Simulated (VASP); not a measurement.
SnSeS, 3 atoms in the cell. The structure is trigonal, space group P3m1 (No. 156). The conventional cell has a = 3.760 Å, b = 3.760 Å, c = 6.364 Å, α = 90.00°, β = 90.00°, γ = 120.00°. Within 3.4 Å of Sn (site symmetry 3m) lie 3 S at 2.61 Å and 3 Se at 2.69 Å. Within 3.5 Å of Se (site symmetry 3m) lie 3 Sn at 2.69 Å. Within 3.4 Å of S (site symmetry 3m) lie 3 Sn at 2.61 Å. 

```yaml
Program: VASP 6.6.1
Task: single point
Functional: PBEsol
Potentials_or_basis: VASP PAW PBE potentials, release 64 (Sn_d, Se, S)
Cutoff: 500 eV
k_mesh: 5 × 5 × 3
Occupations: gaussian, width 0.01 eV
Spin: no spin polarisation
Dipole_correction: no
Further_INCAR_settings: ALGO = Normal; EDIFF = 1e-06; NBANDS = 20
```

Potentials or basis: VASP PAW PBE potentials, release 64 (Sn_d, Se, S).

The run is started by

```sh
$ cat potpaw_PBE.64/Sn_d/POTCAR potpaw_PBE.64/Se/POTCAR potpaw_PBE.64/S/POTCAR > POTCAR
$ mpirun -np 1 vasp_std > vasp.out
```

Hardware: 1 thread of Intel Xeon 8259CL (shared host).

Question: How long does it take, and how much memory?

Answer: Wall time 18 s on 1 thread of Intel Xeon 8259CL, with other jobs on the host, peak memory 0.19 GiB. Counts: scf iterations 14, k points 12.
